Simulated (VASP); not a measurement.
Crystal: Yb.

```
Yb
1.0
    -2.05232    2.05232    2.05232
     2.05232   -2.05232    2.05232
     2.05232    2.05232   -2.05232
Yb
1
Direct
  0.00000 0.00000 0.00000
```

This isn't the form of Yb at room conditions, which is fcc.

Base run:

| Quantity | Value |
| --- | --- |
| Program | VASP 6.6.1 |
| Functional | PBE |
| Potentials or basis | VASP PAW PBE potentials, release 64 (Yb) |
| Cutoff | 520 eV |
| k mesh | 15 × 15 × 15 |
| Occupations | fermi-dirac, width 0.05 eV |
| Spin | no spin polarisation |
| Hubbard terms | Yb f U = 1.0 eV |

Its results: band gap on the k mesh zero (bands 12 and 13 overlap by 0.76 eV); pressure 0.3 GPa.

Problem. The run is repeated on the same cell with these changes: hubbard terms from Yb f U = 1.0 eV to none. What comes out?

Solution. Band gap on the k mesh zero (bands 12 and 13 overlap by 0.66 eV); pressure -0.3 GPa.

Caveats: spin-orbit coupling is left out, which moves the levels of the heavy elements; U without spin polarisation on a metal has little footing (at least some runs).

Cost: of two timed runs behind this, the shorter needed 2.9 min of wall time and the longer 3.7 min, on one MPI rank of Intel Xeon Platinum 8488C (Sapphire Rapids). Launch command: `mpirun -np 1 vasp_std > vasp.out`. The hosts were shared with other jobs, which can slow a run.
